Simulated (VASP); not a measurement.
A run of VASP 6.6.1 is set up as follows.

The input INCAR:

```
SYSTEM = HfWC2
ALGO = Normal
EDIFF = 1E-6
ENCUT = 600
GGA_COMPAT = .False.
ISIF = 2
ISMEAR = -1
LASPH = .True.
LCHARG = .False.
LREAL = .False.
LWAVE = .False.
NBANDS = 24
NELM = 120
PREC = Accurate
SIGMA = 0.15
```

Contents of KPOINTS:

```
k-points
0
Gamma
  8 8 8
  0 0 0
```

File POSCAR:

```
HfWC2
1.0
    1.5880790000      0.9168780000      5.2130720000
   -1.5880790000      0.9168780000      5.2130720000
    0.0000000000     -1.8337560000      5.2130720000
Hf W C
1 1 2
Direct
    0.0000000000      0.0000000000      0.0000000000
    0.5000000000      0.5000000000      0.5000000000
    0.2457520000      0.2457520000      0.2457520000
    0.7542480000      0.7542480000      0.7542480000
```

Potentials or basis: VASP PAW LDA potentials, release 64 (Hf_pv, W_sv, C).

Run with:

```bash
$ cat potpaw_LDA.64/Hf_pv/POTCAR potpaw_LDA.64/W_sv/POTCAR potpaw_LDA.64/C/POTCAR > POTCAR
$ mpirun -np 1 vasp_std > vasp.out
```

Question: Estimate the band gap on the k mesh.

Answer: Zero (bands 16 and 17 overlap by 1.46 eV).

Question: What does it give for the largest force?

Answer: 0.020 eV/Å.

Stress tensor (GPa, compression positive):
```
-13.19   0.00   0.00
  0.00 -13.19   0.00
  0.00   0.00 -13.77
```

Caveat: the cell stands under tension; spin-orbit coupling is left out, which moves the levels of the heavy elements.

The LDA single point behind this (4 atoms in its input) took 6.4 min (wall time) on one MPI rank of Intel Xeon 8481C. The host was shared with other jobs.
